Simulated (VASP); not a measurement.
Wanted: the native input for a VASP 6.6.1 run.

```yaml
Task: single point
Functional: LDA
Potentials_or_basis: VASP PAW PBE potentials, release 64 (Lu)
Cutoff: 600 eV
k_mesh: 15 × 15 × 15
Occupations: fermi-dirac, width 0.1 eV
Spin: no spin polarisation
Dipole_correction: no
Further_INCAR_settings: ALGO = Normal; EDIFF = 1e-06; NBANDS = 18
```

The structure of Lu lies in POSCAR:

```
Lu
1.0
    2.4954131813      0.0000000000      0.0000000000
    0.0000000000      2.4954131813      0.0000000000
    0.0000000000      0.0000000000      2.4954131813
Lu
1
Direct
    0.0000000000      0.0000000000      0.0000000000
```

This isn't the form of Lu at room conditions, which is hcp.

One way to write it, as run:

INCAR

```
SYSTEM = Lu
  PREC = Accurate
  ENCUT = 600
  EDIFF = 1E-6
  ISMEAR = -1
  SIGMA = 0.1
  LREAL = .False.
  LASPH = .True.
  NELM = 120
  ALGO = Normal
  ISIF = 2
  LWAVE = .False.
  LCHARG = .True.
  GGA = CA
  LELF = .True.
  LVHAR = .True.
  NBANDS = 18
  GGA_COMPAT = .False.
```

KPOINTS

```
Automatic mesh
0
Gamma
  15 15 15
  0 0 0
```

Potentials or basis: VASP PAW PBE potentials, release 64 (Lu).

Command:

```bash
$ cat potpaw_PBE.64/Lu/POTCAR > POTCAR
$ mpirun -np 1 vasp_std > vasp.out
```

Results of the run:

```json
{
 "Pressure": "70.1 GPa",
 "Band gap on the k mesh": "zero (an odd number of electrons rules out a gap without spin polarisation)"
}
```

Caveat: the cell stands under pressure; the PAW data sets were made with another functional, which shifts forces and pressure a little; spin-orbit coupling is left out, which moves the levels of the heavy elements.

Run time: 33 s on 1 thread of Intel Xeon 8481C (shared host), peak memory 0.16 GiB.
